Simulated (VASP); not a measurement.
Here is a VASP 6.6.1 calculation.

File INCAR:

```
ALGO     = Normal         # electronic algorithm
EDIFF    = 1E-6           # SCF threshold, eV
ENCUT    = 500            # plane-wave cutoff, eV
GGA      = PE             # functional
GGA_COMPAT= F            
ISIF     = 2              # what is computed and relaxed
ISMEAR   = 0              # smearing method
LASPH    = T              # aspherical terms in the spheres
LCHARG   = F              # write CHGCAR
LREAL    = F              # projectors in reciprocal space
LWAVE    = F              # write WAVECAR
NBANDS   = 15             # bands
NELM     = 120            # most SCF steps
PREC     = Accurate       # precision mode
SIGMA    = 0.1            # smearing width, eV
```

Contents of KPOINTS:

```
k-points
0
Gamma
  6 6 6
```

POSCAR

```
CaS
1.0
    0.0000000000      2.8646694463      2.8646694463
    2.8646694463      0.0000000000      2.8646694463
    2.8646694463      2.8646694463      0.0000000000
Ca S
1 1
Direct
    0.5000000000      0.5000000000      0.5000000000
    0.0000000000      0.0000000000      0.0000000000
```

Potentials or basis: VASP PAW PBE potentials, release 64 (Ca_sv, S).

Launch:

```sh
$ cat potpaw_PBE.64/Ca_sv/POTCAR potpaw_PBE.64/S/POTCAR > POTCAR
$ mpirun -np 1 vasp_std > vasp.out
```

Predict the band gap on the k mesh.

2.40 eV (least direct gap 3.19 eV).

What does it give for the pressure?

-0.4 GPa.

A k mesh can miss the band edges.

Cost: the PBE single point behind this (2 atoms in its input) took 7.6 s on one MPI rank of Intel Xeon 6975P-C (Granite Rapids). The host was shared with other jobs.
